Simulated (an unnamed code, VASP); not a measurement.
# Sc2B2O7 in VASP and in the unnamed code

POSCAR

```
Sc2B2O7
1.0
    3.0530750000      3.9897020000      0.0000000000
    3.0530750000     -3.9897020000      0.0000000000
    0.9717450000      0.0000000000     -4.2875360000
O Sc B
7 2 2
Direct
    0.3934000000      0.0782000000      0.7863000000
    0.9218000000      0.6066000000      0.2137000000
    0.6066000000      0.9218000000      0.2137000000
    0.0782000000      0.3934000000      0.7863000000
    0.0000000000      0.0000000000      0.5000000000
    0.3934000000      0.3934000000      0.2792000000
    0.6066000000      0.6066000000      0.7208000000
    0.3094400000      0.6905600000      0.0000000000
    0.6905600000      0.3094400000      0.0000000000
    0.2237900000      0.2237900000      0.5915600000
    0.7762100000      0.7762100000      0.4084400000
```

Contents of INCAR.step1:

```
SYSTEM = Sc2B2O7
PREC = Accurate
ENCUT = 520
ISMEAR = -1
SIGMA = 0.1
LREAL = .False.
LASPH = .True.
NELM = 60
NBANDS = 46
GGA = PE
ALGO = Normal
EDIFF = 1E-4
LWAVE = .True.
LCHARG = .False.
```

Contents of INCAR.step2:

```
SYSTEM = Sc2B2O7
PREC = Accurate
ENCUT = 520
EDIFF = 1E-7
ISMEAR = -1
SIGMA = 0.1
LREAL = .False.
LASPH = .True.
NELM = 60
ALGO = Normal
ISIF = 2
LWAVE = .False.
LCHARG = .False.
METAGGA = R2SCAN
LMIXTAU = .True.
NBANDS = 46
ISTART = 1
```

File KPOINTS:

```
Automatic mesh
0
Gamma
  5 5 6
  0 0 0
```

Input for the unnamed code:

```yaml
crystal:
  lattice:
    - [3.053075, 3.989702, 0.0]
    - [3.053075, -3.989702, 0.0]
    - [0.971745, 0.0, -4.287536]
  atoms:
    - { symbol: O, position: [0.3934, 0.0782, 0.7863] }
    - { symbol: O, position: [0.9218, 0.6066, 0.2137] }
    - { symbol: O, position: [0.6066, 0.9218, 0.2137] }
    - { symbol: O, position: [0.0782, 0.3934, 0.7863] }
    - { symbol: O, position: [0.0, 0.0, 0.5] }
    - { symbol: O, position: [0.3934, 0.3934, 0.2792] }
    - { symbol: O, position: [0.6066, 0.6066, 0.7208] }
    - { symbol: Sc, position: [0.30944, 0.69056, 0.0] }
    - { symbol: Sc, position: [0.69056, 0.30944, 0.0] }
    - { symbol: B, position: [0.22379, 0.22379, 0.59156] }
    - { symbol: B, position: [0.77621, 0.77621, 0.40844] }
  symmetry: { tolerance: 0.0003 }
kpoints:
  mp_grid: { grid: [5, 5, 6], shift: [0, 0, 0] }
  band_path:
    path:
      - [0.0, 0.0, 0.0]
      - [0.5, -0.5, 0.0]
      - [0.5, -0.5, -0.5]
      - [0.0, 0.0, -0.5]
      - [0.0, 0.0, 0.0]
      - [0.0, -0.5, -0.5]
      - [0.0, 0.0, 0.0]
      - [0.0, -0.5, 0.0]
    npoints: 8
magnetization:
  spin_polarized: false
scf:
  occupations: { method: fermi_dirac }
  lower_state_search: "off"
  max_iter: 200
hamiltonian:
  pseudopotentials: { kind: paw }
  xc: r2scan
basis:
  ecutwfc: 500
  fft_grid_basis: typed
output:
  forces: true
  stress: true
  eigenvalues: true
  populations: true
  elf: true
  write_potential: true
  volumetric_format: npy
  dos:
    e_range: [-12, 8]
    de: 0.05
    projected: { site_lists: { B: [B], O: [O], Sc: [Sc] } }
checkpoint:
  read: saved_state
```

Alike in both runs: task single point; functional r2SCAN; k mesh 5 × 5 × 6; no spin polarisation.

|  | VASP | unnamed code |
| --- | --- | --- |
| version | VASP 6.6.1 | unnamed code |
| potentials or method | VASP PAW PBE potentials, release 64 (O, Sc_sv, B) | PAW plane waves |
| plane-wave cutoff (eV) | 520 | 500 |
| occupations | fermi-dirac, width 0.1 eV | fermi-dirac |
| valence electrons in the cell | 70 | 70 |

|  | VASP | unnamed code | unnamed code less VASP |
| --- | --- | --- | --- |
| pressure (GPa) | 12.7 | 10.9 | -1.80 |
| traceless stress, the component that is largest in VASP (GPa) | -5.05 | -4.85 | +0.205 |
| rms of the force components (eV/Å) | 1.953 | 1.924 | -0.0297 |

VASP's potentials were made for PBE, not for r2SCAN. Atom by atom the forces differ by 0.034 eV/Å (rms over components).
